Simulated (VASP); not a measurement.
Set up this calculation in VASP 6.6.1, as the native input.

```
Task                   : single point
Functional             : PBE
Potentials or basis    : VASP PAW PBE potentials, release 64 (C)
Cutoff                 : 520 eV
k mesh                 : 21 × 21 × 1
Occupations            : fermi-dirac, width 0.03 eV
Spin                   : no spin polarisation
Dipole correction      : yes
Further INCAR settings : ALGO = Normal; EDIFF = 1e-06; NBANDS = 8; NELMDL = -8
```

The structure of C lies in POSCAR:

```
C
1.0
    1.7253857788      0.0000000000      0.0000000000
   -0.8626928894      1.4942279158      0.0000000000
    0.0000000000      0.0000000000     16.0000000000
C
1
Direct
    0.0000000000      0.0000000000      0.5000000000
```

One way to write it, as run:

INCAR

```
SYSTEM = C
PREC = Accurate ; ENCUT = 520
EDIFF = 1E-6 ; ISMEAR = -1
SIGMA = 0.03 ; LREAL = .FALSE.
LASPH = .TRUE. ; NELM = 120
ALGO = Normal ; ISIF = 2
LWAVE = .FALSE. ; LCHARG = .FALSE.
LDIPOL = .TRUE. ; IDIPOL = 3
DIPOL = 0.5 0.5 0.500 ; GGA = PE
NBANDS = 8 ; GGA_COMPAT = .FALSE.
NELMDL = -8
```

KPOINTS

```
Automatic mesh
0
G
  21 21 1
  0 0 0
```

Potentials or basis: VASP PAW PBE potentials, release 64 (C).

Command:

```console
$ cat potpaw_PBE.64/C/POTCAR > POTCAR
$ mpirun -np 1 vasp_std > vasp.out
```

Results of the run:

```yaml
Band_gap_on_the_k_mesh: zero (bands 2 and 3 overlap by 1.23 eV)
```

Run time: 13 s on 1 thread of Intel(R) Xeon(R) Platinum 8559C (Emerald Rapids), with other jobs on the host, peak memory 0.15 GiB.
